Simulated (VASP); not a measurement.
# BeS in VASP: a series of runs, part 2 of 2

VASP 6.6.1.

## 6. Electric field gradients, PBE

The input, INCAR:

```
PREC = Accurate
ENCUT = 520
EDIFF = 1E-8
ISMEAR = -1
SIGMA = 0.05
LREAL = F
LASPH = T
NELM = 120
ALGO = Normal
ISIF = 2
LWAVE = F
LCHARG = F
GGA = PE
LEFG = T
NBANDS = 11
GGA_COMPAT = F
```

The input, KPOINTS:

```
Automatic mesh
0
Gamma
  9 9 9
```

The input, POSCAR:

```
BeS
1.0
    0.0000000000      2.4250000000      2.4250000000
    2.4250000000      0.0000000000      2.4250000000
    2.4250000000      2.4250000000      0.0000000000
S Be
1 1
Direct
    0.7500000000      0.7500000000      0.7500000000
    0.0000000000      0.0000000000      0.0000000000
```

Potentials or basis: VASP PAW PBE potentials, release 64 (S, Be).

Run with:

```
> cat potpaw_PBE.64/S/POTCAR potpaw_PBE.64/Be/POTCAR > POTCAR
> mpirun -np 1 vasp_std > vasp.out
```

OUTCAR:

```text
PREC = Accurate
   ENCUT = 520
   EDIFF = 1E-8
   ISMEAR = -1
   LREAL = F
   LASPH = T
   NELM = 120
   ISIF = 2
   GGA = PE

 ion  position               nearest neighbor table
   1  0.750  0.750  0.750-   2 2.10   2 2.10   2 2.10   2 2.10
   2  0.000  0.000  0.000-   1 2.10   1 2.10   1 2.10   1 2.10

  LATTYP: Found a face centered cubic cell.
 ALAT       =     4.8500000000

  Lattice vectors:

 A1 = (   0.0000000000,   2.4250000000,   2.4250000000)
 A2 = (   2.4250000000,   0.0000000000,   2.4250000000)
 A3 = (   2.4250000000,   2.4250000000,   0.0000000000)

Analysis of symmetry for initial positions (statically):
=====================================================================
 Subroutine PRICEL returns:
 Original cell was already a primitive cell.

 Routine SETGRP: Setting up the symmetry group for a
 face centered cubic supercell.

[... 523 lines left out ...]
  energy-cutoff  :      520.00
  volume of cell :       28.52
      direct lattice vectors                 reciprocal lattice vectors
     0.000000000  2.425000000  2.425000000    -0.206185567  0.206185567  0.206185567
     2.425000000  0.000000000  2.425000000     0.206185567 -0.206185567  0.206185567
     2.425000000  2.425000000  0.000000000     0.206185567  0.206185567 -0.206185567

 POSITION                                       TOTAL-FORCE (eV/Angst)
 -----------------------------------------------------------------------------------
      3.63750      3.63750      3.63750         0.000000      0.000000      0.000000
      0.00000      0.00000      0.00000        -0.000000     -0.000000     -0.000000
 -----------------------------------------------------------------------------------
    total drift:                                0.000000      0.000000      0.000000

  FREE ENERGIE OF THE ION-ELECTRON SYSTEM (eV)
  ---------------------------------------------------
  free  energy   TOTEN  =       -10.0111369676 eV

  energy  without entropy=      -10.0111369676  energy(sigma->0) =      -10.01113697

 Electric field gradients (V/A^2)
---------------------------------------------------------------------
 ion       V_xx      V_yy      V_zz      V_xy      V_xz      V_yz
---------------------------------------------------------------------
   1      -0.000    -0.000     0.000     0.000     0.000     0.000
   2       0.000    -0.000    -0.000    -0.000    -0.000    -0.000
---------------------------------------------------------------------

 Electric field gradients after diagonalization (V/A^2)
 (convention: |V_zz| > |V_xx| > |V_yy|)
----------------------------------------------------------------------
 ion       V_xx      V_yy      V_zz     asymmetry (V_yy - V_xx)/ V_zz
----------------------------------------------------------------------
   1      -0.000    -0.000     0.001       0.000
   2       0.000     0.000    -0.000       0.000
----------------------------------------------------------------------

           NMR quadrupolar parameters

 Cq : quadrupolar parameter    Cq=e*Q*V_zz/h
 eta: asymmetry parameters     (V_yy - V_xx)/ V_zz
 Q  : nuclear electric quadrupole moment in mb (millibarn)
----------------------------------------------------------------------
 ion       Cq(MHz)       eta       Q (mb)
----------------------------------------------------------------------
   1       0.000       0.000       1.000
   2      -0.000       0.000       1.000
----------------------------------------------------------------------
```

It took 6.4 s on 1 thread of Intel Xeon 6975P-C (Granite Rapids), shared host; peak memory 0.15 GiB.

What came out:

```
Free energy            : -10.0111 eV
Pressure               : 1.6 GPa
Band gap on the k mesh : 3.20 eV, indirect (least direct gap 5.67 eV)
```

Levels at points of the mesh, in eV from the valence-band top:
```tsv
k point	band 1	band 2	band 3	band 4	band 5	band 6	band 7	band 8	band 9
(0.00, 0.00, 0.00)	-13.69	0.00	0.00	0.00	5.67	5.67	5.67	5.89	12.81
```

Caveat: without QUAD_EFG the Cq values of the log hold for a quadrupole moment of 1 mb, not for the nuclei.

## 7. Dielectric tensor, PBE

The input, INCAR:

```
SYSTEM = BeS
  ALGO = Normal
  EDIFF = 1E-8
  ENCUT = 520
  GGA = PE
  GGA_COMPAT = .False.
  ISIF = 2
  ISMEAR = 0
  LASPH = .True.
  LCHARG = .False.
  LEPSILON = .True.
  LREAL = .False.
  LWAVE = .False.
  NELM = 120
  PREC = Accurate
  SIGMA = 0.01
```

The input, KPOINTS:

```
k-points
0
Gamma
  9 9 9
  0 0 0
```

POSCAR is that of step 6.

Potentials or basis: VASP PAW PBE potentials, release 64 (S, Be).

Run with:

```
> cat potpaw_PBE.64/S/POTCAR potpaw_PBE.64/Be/POTCAR > POTCAR
> mpirun -np 1 vasp_std > vasp.out
```

OUTCAR:

```text
SYSTEM = BeS
   EDIFF = 1E-8
   ENCUT = 520
   GGA = PE
   ISIF = 2
   ISMEAR = 0
   LASPH = .True.
   LEPSILON = .True.
   LREAL = .False.
   NELM = 120
   PREC = Accurate

 ion  position               nearest neighbor table
   1  0.750  0.750  0.750-   2 2.10   2 2.10   2 2.10   2 2.10
   2  0.000  0.000  0.000-   1 2.10   1 2.10   1 2.10   1 2.10

  LATTYP: Found a face centered cubic cell.
 ALAT       =     4.8500000000

  Lattice vectors:

 A1 = (   0.0000000000,   2.4250000000,   2.4250000000)
 A2 = (   2.4250000000,   0.0000000000,   2.4250000000)
 A3 = (   2.4250000000,   2.4250000000,   0.0000000000)

Analysis of symmetry for initial positions (statically):
=====================================================================
 Subroutine PRICEL returns:
 Original cell was already a primitive cell.

 Routine SETGRP: Setting up the symmetry group for a
 face centered cubic supercell.

 Subroutine GETGRP returns: Found 24 space group operations
 (whereof 24 operations were pure point group operations)
 out of a pool of 48 trial point group operations.

The static configuration has the point symmetry T_d .

Analysis of symmetry for dynamics (positions and initial velocities):
=====================================================================
 Subroutine PRICEL returns:
 Original cell was already a primitive cell.

 Routine SETGRP: Setting up the symmetry group for a
 face centered cubic supercell.

 Subroutine GETGRP returns: Found 24 space group operations
 (whereof 24 operations were pure point group operations)
 out of a pool of 48 trial point group operations.

The dynamic configuration has the point symmetry T_d .

 Subroutine INISYM returns: Found 24 space group operations
 (whereof 24 operations are pure point group operations),
 and found     1 'primitive' translations
[... 440 lines left out ...]

 HEAD OF MICROSCOPIC STATIC DIELECTRIC TENSOR (INDEPENDENT PARTICLE, excluding Hartree and local field effects)
 ------------------------------------------------------
           5.767628    -0.000000     0.000000
           0.000000     5.767628     0.000000
           0.000000     0.000000     5.767628
 ------------------------------------------------------

 Free energy of the ion-electron system (eV)
  ---------------------------------------------------
  ---------------------------------------------------
  free energy    TOTEN  =        -0.37399626 eV

  energy without entropy =       -0.37399626

------------------------ aborting loop because EDIFF is reached ----------------------------------------

--------------------------------------- Ionic step        2  -------------------------------------------

------------------------ aborting loop because EDIFF is reached ----------------------------------------

--------------------------------------- Ionic step        3  -------------------------------------------

 Free energy of the ion-electron system (eV)
  ---------------------------------------------------
  ---------------------------------------------------
  free energy    TOTEN  =        -0.37399654 eV

  energy without entropy =       -0.37399654

------------------------ aborting loop because EDIFF is reached ----------------------------------------

 PIEZOELECTRIC TENSOR FIELD DIRECTION 3  (e Angst)
 -----------------------------------------------------------------------------
    -0.00058  1.14466  0.00000           (  0.00000 -0.03563  0.00000)
     1.14466 -0.00058  0.00000           ( -0.03563  0.00000  0.00000)
     0.00000  0.00000 -0.00022           (  0.00000  0.00000  0.00000)

 PIEZOELECTRIC TENSOR FIELD DIRECTION 3  (C/m^2)
 -----------------------------------------------------------------------------
    -0.00032  0.64302  0.00000
     0.64302 -0.00032  0.00000
     0.00000  0.00000 -0.00012

 MACROSCOPIC STATIC DIELECTRIC TENSOR (including local field effects in DFT)
 ------------------------------------------------------
           5.297720    -0.000000    -0.000000
          -0.000000     5.297720    -0.000000
           0.000000    -0.000000     5.297720
 ------------------------------------------------------

 PIEZOELECTRIC TENSOR (including local field effects)  for field in x, y, z        (e  Angst)
          XX          YY          ZZ          XY          YZ          ZX
  --------------------------------------------------------------------------------
  x    -0.00000    -0.00000     0.00000     0.00000     1.14641    -0.00000
  y    -0.00000    -0.00000     0.00000     0.00000     0.00000     1.14641
  z     0.00000    -0.00000    -0.00000     1.14641     0.00000     0.00000

 PIEZOELECTRIC TENSOR (including local field effects)  for field in x, y, z        (C/m^2)
          XX          YY          ZZ          XY          YZ          ZX
  --------------------------------------------------------------------------------
  x    -0.00000    -0.00000     0.00000     0.00000     0.64400    -0.00000
  y    -0.00000    -0.00000     0.00000     0.00000     0.00000     0.64400
  z     0.00000    -0.00000    -0.00000     0.64400     0.00000     0.00000

 BORN EFFECTIVE CHARGES (including local field effects) (in |e|, cummulative output)
 ---------------------------------------------------------------------------------
 ion    1
    1    -1.61061    -0.00000    -0.00000
    2     0.00000    -1.61061     0.00000
    3     0.00000     0.00000    -1.61061
 ion    2
    1     1.61061     0.00000     0.00000
    2     0.00000     1.61061     0.00000
    3     0.00000     0.00000     1.61061
```

Run time: 72 s. Hardware: 1 thread of Intel Xeon 6975P-C (Granite Rapids), shared host; peak memory 0.21 GiB.

Results:

* Band gap on the k mesh: 3.20 eV, indirect (least direct gap 5.67 eV)
* Electronic dielectric tensor (diagonal): 5.30
* Born charges (mean of the diagonal): S -1.61; Be +1.61 e

Electronic dielectric tensor:
```
5.30 0.00 0.00
0.00 5.30 0.00
0.00 0.00 5.30
```

Born effective charge tensors (e):
atom 1, S
```
-1.61  0.00  0.00
 0.00 -1.61  0.00
 0.00  0.00 -1.61
```
atom 2, Be
```
1.61 0.00 0.00
0.00 1.61 0.00
0.00 0.00 1.61
```

## 8. Overview

```csv
task,level,spin,k mesh,cutoff (eV),smearing,ions in elastic constants,k mesh for the DOS,occupations for the DOS,gap on the mesh (eV)
phonons,PBE+D4,off,6 × 6 × 6,520,gaussian 0.01 eV,-,-,-,-
elastic constants,PBEsol,off,8 × 8 × 8,600,gaussian 0.01 eV,relaxed,-,-,-
density of states,PBE+D4,"collinear, ferromagnetic start",7 × 7 × 7,520,methfessel-paxton 0.05 eV,-,11 × 11 × 11,tetrahedron,-
elastic constants,PBE exchange alone,off,7 × 7 × 7,600,gaussian 0.01 eV,relaxed,-,-,-
electric field gradients,PBE,off,9 × 9 × 9,520,fermi-dirac 0.05 eV,-,-,-,3.20
dielectric tensor,PBE,off,9 × 9 × 9,520,gaussian 0.01 eV,-,-,-,3.20
```

Alike in all rows: potentials or basis VASP PAW PBE potentials, release 64 (S, Be); cell as given.

Caveats: some runs use coarse meshes; the cell wasn't relaxed at this level first, which shifts response properties (some runs); the PAW data sets were made with another functional, which shifts forces and pressure a little (some runs); the cell is under stress, which shifts elastic constants (some runs).

Absolute energies hang on the potentials; compare differences alone.
